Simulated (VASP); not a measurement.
Runs of VASP 6.6.1 on TiH. The structure is that of space group P6_3mc (No. 186), or close to it. The cells are those of the table. 

```tsv
task	cell	gap on the mesh (eV)	pressure (GPa)	largest force (eV/Å)
single point	a = 2.851, b = 2.851, c = 4.780 Å, angles 90.0, 90.0, 120.0°, 4 atoms	none	19.7	-
single point	a = 2.929, b = 2.929, c = 4.915 Å, angles 90.0, 90.0, 120.0°, 4 atoms	none	4.8	-
relaxation of cell and atoms	relaxed to 5 GPa from a = 3.160, b = 3.160, c = 5.160 Å, angles 90.0, 90.0, 120.0°, 4 atoms	none	5.0	0.01
relaxation of cell and atoms	relaxed to 10 GPa from a = 3.160, b = 3.160, c = 5.160 Å, angles 90.0, 90.0, 120.0°, 4 atoms	none	9.9	-
relaxation of cell and atoms	relaxed to 20 GPa from a = 3.160, b = 3.160, c = 5.160 Å, angles 90.0, 90.0, 120.0°, 4 atoms	none	20.0	-
relaxation of cell and atoms	relaxed from a = 3.160, b = 3.160, c = 5.160 Å, angles 90.0, 90.0, 120.0°, 4 atoms	none	0.1	0.01
single point	a = 2.960, b = 2.960, c = 4.974 Å, angles 90.0, 90.0, 120.0°, 4 atoms	none	-0.1	-
single point	a = 2.900, b = 2.900, c = 4.863 Å, angles 90.0, 90.0, 120.0°, 4 atoms	none	(a)	-
```

Alike in all rows: level revPBE+D3(BJ); potentials or basis VASP PAW PBE potentials, release 64 (Ti_sv, H); no spin polarisation; k mesh 6 × 6 × 4; cutoff (eV) 500; smearing methfessel-paxton 0.05 eV.

**Question.** Estimate the missing entries.

**Answer.** (a) 9.8.

Caveats: all runs use coarse meshes; the PAW data sets were made with another functional, which shifts forces and pressure a little; pairwise dispersion overbinds metals, which lowers pressure and volume; the cell is relaxed towards a set pressure, so the enthalpy falls and the energy may rise (some runs).

A gap of «none» marks levels without a gap at the run's occupations.

Wall-clock times with 4 atoms in the input: revPBE+D3(BJ) single point (4 runs), 9.1 to 9.4 s each; revPBE+D3(BJ) cell relaxation (4 runs), 57 to 76 s each. They ran on one MPI rank of AMD EPYC 9R45 (Zen 5). Launch command: `mpirun -np 1 vasp_std > vasp.out`. This isn't a like-for-like benchmark. The hosts were shared, so the times are rough.
